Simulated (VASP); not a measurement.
# ScPd (R3m) in VASP: single point with LDA

Aim: the single point of ScPd with LDA.

Program: VASP 6.6.1. These are calculated values, not measurements. Logs are shortened: lines on timing, memory, paths and dates and some standing lists are left out, and cuts for length are marked.

## (1) The cell of the first run

The structure is trigonal, space group R3m (No. 160). The conventional cell has a = 4.643 Å, b = 4.643 Å, c = 5.686 Å, α = 90.00°, β = 90.00°, γ = 120.00°. Within 2.2 Å of Sc (site symmetry 3m) lie 1 Pd at 1.65 Å. Within 2.2 Å of Pd (site symmetry 3m) lie 1 Sc at 1.65 Å.

## (2) Single point, LDA (shortest bond scaled by 0.58)

Input file INCAR:

```
PREC = Accurate
ENCUT = 520
EDIFF = 1E-6
ISMEAR = -1
SIGMA = 0.05
LREAL = F
LASPH = T
NELM = 100
ALGO = Normal
ISIF = 2
LWAVE = F
LCHARG = F
GGA = CA
NBANDS = 18
```

Input file KPOINTS:

```
Automatic mesh
0
Gamma
  9 9 9
```

Input file POSCAR:

```
ScPd
1.0
    3.2830000000      0.0000000000      0.0000000000
    0.0000000000      3.2830000000      0.0000000000
    0.0000000000      0.0000000000      3.2830000000
Sc Pd
1 1
Direct
    0.3950000000      0.3950000000      0.3950000000
    0.1050000000      0.1050000000      0.1050000000
```

Potentials or basis: VASP PAW LDA potentials, release 64 (Sc_sv, Pd).

Started as:

```
$ cat potpaw_LDA.64/Sc_sv/POTCAR potpaw_LDA.64/Pd/POTCAR > POTCAR
$ mpirun -np 1 vasp_std > vasp.out
```

OUTCAR:

```text
PREC = Accurate
   ENCUT = 520
   EDIFF = 1E-6
   ISMEAR = -1
   LREAL = F
   LASPH = T
   NELM = 100
   ISIF = 2
   GGA = CA

 ion  position               nearest neighbor table
   1  0.395  0.395  0.395-   2 1.65   2 2.69   2 2.69   2 2.69   2 3.43   2 3.43   2 3.43
   2  0.105  0.105  0.105-   1 1.65   1 2.69   1 2.69   1 2.69   1 3.43   1 3.43   1 3.43

 -----------------------------------------------------------------------------
|                                                                             |
|           W    W    AA    RRRRR   N    N  II  N    N   GGGG   !!!           |
|           W    W   A  A   R    R  NN   N  II  NN   N  G    G  !!!           |
|           W    W  A    A  R    R  N N  N  II  N N  N  G       !!!           |
|           W WW W  AAAAAA  RRRRR   N  N N  II  N  N N  G  GGG   !            |
|           WW  WW  A    A  R   R   N   NN  II  N   NN  G    G                |
|           W    W  A    A  R    R  N    N  II  N    N   GGGG   !!!           |
|                                                                             |
|     The distance between some ions is very small. Please check the          |
|     nearest-neighbor list in the OUTCAR file.                               |
|     I HOPE YOU KNOW WHAT YOU ARE DOING!                                     |
|                                                                             |
 -----------------------------------------------------------------------------

  LATTYP: Found a simple cubic cell.
 ALAT       =     3.2830000000

  Lattice vectors:

 A1 = (   3.2830000000,   0.0000000000,   0.0000000000)
 A2 = (   0.0000000000,   3.2830000000,   0.0000000000)
 A3 = (   0.0000000000,   0.0000000000,   3.2830000000)

Analysis of symmetry for initial positions (statically):
=====================================================================
 Subroutine PRICEL returns:
 Original cell was already a primitive cell.

 Routine SETGRP: Setting up the symmetry group for a
 simple cubic supercell.

 Subroutine GETGRP returns: Found  6 space group operations
 (whereof  6 operations were pure point group operations)
 out of a pool of 48 trial point group operations.

The static configuration has the point symmetry C_3v.

Analysis of symmetry for dynamics (positions and initial velocities):
=====================================================================
 Subroutine PRICEL returns:
 Original cell was already a primitive cell.

 Routine SETGRP: Setting up the symmetry group for a
 simple cubic supercell.

 Subroutine GETGRP returns: Found  6 space group operations
 (whereof  6 operations were pure point group operations)
 out of a pool of 48 trial point group operations.

The dynamic configuration has the point symmetry C_3v.

 Subroutine INISYM returns: Found  6 space group operations
 (whereof  6 operations are pure point group operations),
 and found     1 'primitive' translations

----------------------------------------------------------------------------------------

                                     Primitive cell

  volume of cell :      35.3845

  direct lattice vectors                    reciprocal lattice vectors
     3.283000000  0.000000000  0.000000000     0.304599452  0.000000000  0.000000000
     0.000000000  3.283000000  0.000000000     0.000000000  0.304599452  0.000000000
     0.000000000  0.000000000  3.283000000     0.000000000  0.000000000  0.304599452

  length of vectors
     3.283000000  3.283000000  3.283000000     0.304599452  0.304599452  0.304599452

  position of ions in fractional coordinates (direct lattice)
     0.395000000  0.395000000  0.395000000
     0.105000000  0.105000000  0.105000000

  ion indices of the primitive-cell ions
   primitive index   ion index
                 1           1
                 2           2

----------------------------------------------------------------------------------------

 KPOINTS: Automatic mesh

Automatic generation of k-mesh.
 Grid dimensions read from file:
 generate k-points for:    9    9    9

 Generating k-lattice:

  Cartesian coordinates                     Fractional coordinates (reciprocal lattice)
     0.033844384  0.000000000  0.000000000     0.111111111  0.000000000  0.000000000
     0.000000000  0.033844384  0.000000000     0.000000000  0.111111111  0.000000000
     0.000000000  0.000000000  0.033844384     0.000000000  0.000000000  0.111111111

  Length of vectors
     0.033844384  0.033844384  0.033844384

  Shift w.r.t. Gamma in fractional coordinates (k-lattice)
     0.000000000  0.000000000  0.000000000

 Subroutine IBZKPT returns following result:
 ===========================================

 Found     85 irreducible k-points:

 Following reciprocal coordinates:
            Coordinates               Weight
  0.000000  0.000000  0.000000      1.000000
  0.111111  0.000000  0.000000      6.000000
  0.222222  0.000000  0.000000      6.000000
  0.333333  0.000000  0.000000      6.000000
  0.444444  0.000000  0.000000      6.000000
  0.111111  0.111111  0.000000      6.000000
[... 16 lines left out ...]
 -0.333333  0.444444  0.000000     12.000000
  0.444444  0.444444  0.000000      6.000000
 [... further k-points ...]
   k-points           NKPTS =     85   k-points in BZ     NKDIM =     85   number of bands    NBANDS=     18
   number of dos      NEDOS =    301   number of ions     NIONS =      2
   total plane-waves  NPLWV =  13824
   dimension x,y,z NGX =    24 NGY =   24 NGZ =   24
   dimension x,y,z NGXF=    48 NGYF=   48 NGZF=   48
   ions per type =               1   1
   NGX,Y,Z   is equivalent  to a cutoff of  12.15, 12.15, 12.15 a.u.
   NGXF,Y,Z  is equivalent  to a cutoff of  24.31, 24.31, 24.31 a.u.
 SYSTEM =  unknown system
   PREC   = accura    normal or accurate (medium, high low for compatibility)
   ISTART =      0    job   : 0-new  1-cont  2-samecut
   ICHARG =      2    charge: 1-file 2-atom 10-const
   ISPIN  =      1    spin polarized calculation?
   LNONCOLLINEAR =      F non collinear calculations
   LSORBIT =      F    spin-orbit coupling
   LASPH  =      T    aspherical Exc in radial PAW
   ENCUT  =  520.0 eV  38.22 Ry    6.18 a.u.   6.10  6.10  6.10*2*pi/ulx,y,z
   NELM   =    100;   NELMIN=  2; NELMDL= -5     # of ELM steps
   EDIFF  = 0.1E-05   stopping-criterion for ELM
   LREAL  =      F    real-space projection
   EDIFFG = 0.1E-04   stopping-criterion for IOM
   NSW    =      0    number of steps for IOM
   IBRION =     -1    ionic relax: 0-MD 1-quasi-New 2-CG
   NFREE  =      0    steps in history (QN), initial steepest desc. (CG)
   ISIF   =      2    stress and relaxation
   ISYM   =      2    0-nonsym 1-usesym 2-fastsym
   POTIM  = 0.5000    time-step for ionic-motion
   TEBEG  =    0.0;   TEEND  =   0.0 temperature during run
   PSTRESS=    0.0 pullay stress
   NELECT =      21.0000    total number of electrons
   NUPDOWN=      -1.0000    fix difference up-down
   EMIN   =  10.00;   EMAX   =-10.00  energy-range for DOS
   EFERMI =   0.00;   METHOD = LEGACY
   ISMEAR =    -1;   SIGMA  =   0.05  broadening in eV -4-tet -1-fermi 0-gaus
   EFERMI_NEDOS =   21; number of points for ismear=-14 and -15
   IALGO  =     38    algorithm
   IMIX   =      4    mixing-type and parameters
     AMIX     =   0.40;   BMIX     =  1.00
     AMIX_MAG =   1.60;   BMIX_MAG =  1.00
  volume/ion in A,a.u.               =      17.69       119.39
  Fermi-wavevector in a.u.,A,eV,Ry     =   1.375763  2.599816 25.752082  1.892725
  Thomas-Fermi vector in A             =   2.501069
   LORBIT       =      0    0 simple, 1 ext, 2 COOP (PROOUT), +10 PAW based schemes
   GGA     = CA    functional components
   LHFCALC =     F    Hartree Fock is set to
   AEXX    =    0.0000 exact exchange contribution
   IVDW    =     0    specifies the selected vdW correction
   LEPSILON=     F    determine dielectric tensor
   LRPA    =     F    only Hartree local field effects (RPA)
 non-spin polarized calculation
  energy-cutoff  :      520.00
  volume of cell :       35.38
 maximum number of plane-waves:       963
   NGX = 13   NGY = 13   NGZ = 13

 number of electron      21.0000004 magnetization

 Free energy of the ion-electron system (eV)
  ---------------------------------------------------
  ext. energy  EPLUGINS =         0.00000000
  ---------------------------------------------------
  free energy    TOTEN  =        -7.52330079 eV

  energy without entropy =       -7.51267318  energy(sigma->0) =       -7.51798698

 E-fermi :   7.4812     XC(G=0): -11.6763

 val. band max:        7.4639329473   @ k =  -0.1111   0.2222   0.3333
 cond. band min:       7.4865200801   @ k =  -0.3333   0.4444   0.4444
 fundamental gap:      0.0225871328
 Fermi energy:         7.4812059909

 k-point     1 :       0.0000    0.0000    0.0000
  band No.  band energies     occupation
      1     -41.3636      2.00000
      2     -21.3629      2.00000
      3     -20.4213      2.00000
      4     -20.4213      2.00000
      5       0.0735      2.00000
      6       0.2797      2.00000
[... 10 lines left out ...]
     17      18.3352      0.00000
     18      18.8393      0.00000

 k-point     2 :       0.1111    0.0000    0.0000
  band No.  band energies     occupation
      1     -41.3614      2.00000
      2     -21.3677      2.00000
      3     -20.4338      2.00000
      4     -20.4181      2.00000
      5       0.1018      2.00000
      6       0.2399      2.00000
[... 10 lines left out ...]
     17      18.2928      0.00000
     18      18.8684      0.00000

 k-point     3 :       0.2222    0.0000    0.0000
  band No.  band energies     occupation
      1     -41.3557      2.00000
      2     -21.3804      2.00000
      3     -20.4645      2.00000
      4     -20.4101      2.00000
      5       0.1389      2.00000
      6       0.2917      2.00000
[... 10 lines left out ...]
     17      18.1583      0.00000
     18      19.2035      0.00000

 k-point     4 :       0.3333    0.0000    0.0000
  band No.  band energies     occupation
      1     -41.3492      2.00000
      2     -21.3962      2.00000
      3     -20.4978      2.00000
      4     -20.4008      2.00000
      5       0.0239      2.00000
      6       0.5907      2.00000
[... 10 lines left out ...]
     17      17.9725      0.00000
     18      19.3431      0.00000

 k-point     5 :       0.4444    0.0000    0.0000
  band No.  band energies     occupation
      1     -41.3449      2.00000
      2     -21.4073      2.00000
      3     -20.5184      2.00000
      4     -20.3948      2.00000
      5      -0.0511      2.00000
      6       0.8277      2.00000
[... 10 lines left out ...]
     17      17.8418      0.00000
     18      19.3160      0.00000

 k-point     6 :       0.1111    0.1111    0.0000
  band No.  band energies     occupation
      1     -41.3590      2.00000
      2     -21.3742      2.00000
      3     -20.4373      2.00000
      4     -20.4225      2.00000
      5       0.1028      2.00000
      6       0.4166      2.00000
[... 307 lines left out ...]
 k-point    21 :      -0.3333    0.3333    0.0000
  band No.  band energies     occupation
      1     -41.3373      2.00000
      2     -21.4092      2.00000
      3     -20.5254      2.00000
      4     -20.4357      2.00000
      5       0.3272      2.00000
      6       0.7199      2.00000
[... 10 lines left out ...]
     17      14.5338      0.00000
     18      17.4435      0.00000

 k-point    22 :       0.4444    0.3333    0.0000
  band No.  band energies     occupation
      1     -41.3332      2.00000
      2     -21.4214      2.00000
      3     -20.5369      2.00000
      4     -20.4357      2.00000
      5       0.2642      2.00000
      6       1.0988      2.00000
[... 10 lines left out ...]
     17      14.8473      0.00000
     18      16.0257      0.00000

 k-point    23 :      -0.3333    0.4444    0.0000
  band No.  band energies     occupation
      1     -41.3335      2.00000
      2     -21.4180      2.00000
      3     -20.5387      2.00000
      4     -20.4365      2.00000
      5       0.3029      2.00000
      6       0.9565      2.00000
[... 10 lines left out ...]
     17      14.8591      0.00000
     18      16.0216      0.00000

 k-point    24 :       0.4444    0.4444    0.0000
  band No.  band energies     occupation
      1     -41.3299      2.00000
      2     -21.4251      2.00000
      3     -20.5490      2.00000
      4     -20.4407      2.00000
      5       0.3281      2.00000
      6       1.1844      2.00000
[... 10 lines left out ...]
     17      14.2298      0.00000
     18      14.9786      0.00000

 [... further k-points ...]

------------------------ aborting loop because EDIFF is reached ----------------------------------------

  FORCE on cell =-STRESS in cart. coord.  units (eV):
  Direction    XX          YY          ZZ          XY          YZ          ZX
  --------------------------------------------------------------------------------------
  -------------------------------------------------------------------------------------
  Total       17.3479023     17.3479023     17.3479023     13.8024480     13.8024480     13.8024480
  in kB      785.4976709    785.4976709    785.4976709    624.9626354    624.9626354    624.9626354
  external PRESSURE =     785.4976709 kB  Pullay stress =       0.0000000 kB

 VOLUME and BASIS-vectors are now :
 -----------------------------------------------------------------------------
  energy-cutoff  :      520.00
  volume of cell :       35.38
      direct lattice vectors                 reciprocal lattice vectors
     3.283000000  0.000000000  0.000000000     0.304599452  0.000000000  0.000000000
     0.000000000  3.283000000  0.000000000     0.000000000  0.304599452  0.000000000
     0.000000000  0.000000000  3.283000000     0.000000000  0.000000000  0.304599452

 POSITION                                       TOTAL-FORCE (eV/Angst)
 -----------------------------------------------------------------------------------
      1.29679      1.29679      1.29679        16.481233     16.481233     16.481233
      0.34471      0.34471      0.34471       -16.481233    -16.481233    -16.481233
 -----------------------------------------------------------------------------------
    total drift:                               -0.000798     -0.000798     -0.000798

  FREE ENERGIE OF THE ION-ELECTRON SYSTEM (eV)
  ---------------------------------------------------
  free  energy   TOTEN  =        -7.5233007891 eV

  energy  without entropy=       -7.5126731808  energy(sigma->0) =       -7.51798698
```

Wall time 21 s (1 thread of Intel Xeon Platinum 8259CL at 2.50GHz (Skylake/Cascade Lake), shared host); peak memory 0.16 GiB.

What came out:

```yaml
Free_energy: -7.5233 eV
Pressure: 78.5 GPa
Largest_force: 28.546 eV/Å
Band_gap_on_the_k_mesh: zero (an odd number of electrons rules out a gap without spin polarisation)
```

Forces in eV/Å, atoms in the order of the input:
```
Sc   16.481  16.481  16.481
Pd  -16.481 -16.481 -16.481
```

Stress tensor (GPa, compression positive):
```
78.55 62.50 62.50
62.50 78.55 62.50
62.50 62.50 78.55
```

Caveat: the cell differs from its parent crystal (shortest bond scaled by 0.58); atoms lie so close that the PAW spheres overlap strongly, which falsifies energies and pressures; the cell stands under pressure; forces of over 1 eV/Å act on the atoms, so gaps and moduli don't describe the material at rest.
